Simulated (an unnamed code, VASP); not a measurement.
**In3F: VASP beside the unnamed code**

```
CELL_PARAMETERS angstrom
3.37356 1.94773 5.50548
-3.37356 1.94773 5.50548
0.00000 -3.89545 5.50548
ATOMIC_POSITIONS crystal
In 0.72658 0.25000 0.77342
In 0.25000 0.77342 0.72658
In 0.77342 0.72658 0.25000
In 0.27342 0.75000 0.22658
In 0.75000 0.22658 0.27342
In 0.22658 0.27342 0.75000
F 0.50000 0.50000 0.50000
F 0.00000 0.00000 0.00000
```

Change from the starting cell: species swapped into the ScF3 type (R-3c, No. 167).

Alike in both runs: task single point; functional PBE; k mesh 3 × 3 × 3; occupations gaussian, width 0.1 eV; no spin polarisation.

|  | VASP | unnamed code |
| --- | --- | --- |
| version | VASP 6.6.1 | unnamed code |
| potentials or method | VASP PAW PBE potentials, release 64 (In_d, F) | scalar-relativistic, plane waves, PAW |
| plane-wave cutoff (eV) | 520 | 420 |
| valence electrons in the cell | 92 | 92 |

VASP gave:

* gap on the k mesh at the Fermi level (eV): none
* pressure (GPa): 7.2
* rms of the force components (eV/Å): 0.095

Q: What did the unnamed code give for the same quantities?

A: gap on the k mesh at the Fermi level (eV): none; pressure (GPa): 7.3; rms of the force components (eV/Å): 0.094.

Atom by atom the forces differ by 0.001 eV/Å (rms over components). A gap of «none» marks a metal or a gap that the smearing closes. The functional is the same, so the differences come from potentials, cutoffs and numerics.

The k mesh is coarse, so the values compare programs but aren't converged.

Time and hardware:

- unnamed code: 5.6 s of wall time on 1 thread of an Arm Neoverse V1, started by `dft run input.yaml --threads 1 --pin off --max-ram 2560MiB --backend cpu --events-out ev --progress --plain --runs-dir out`.

Each run was timed once on a host shared with other jobs, which can slow it. A time includes anything else that the run computed. The unnamed code was a development build. These times show the scale of the cost.
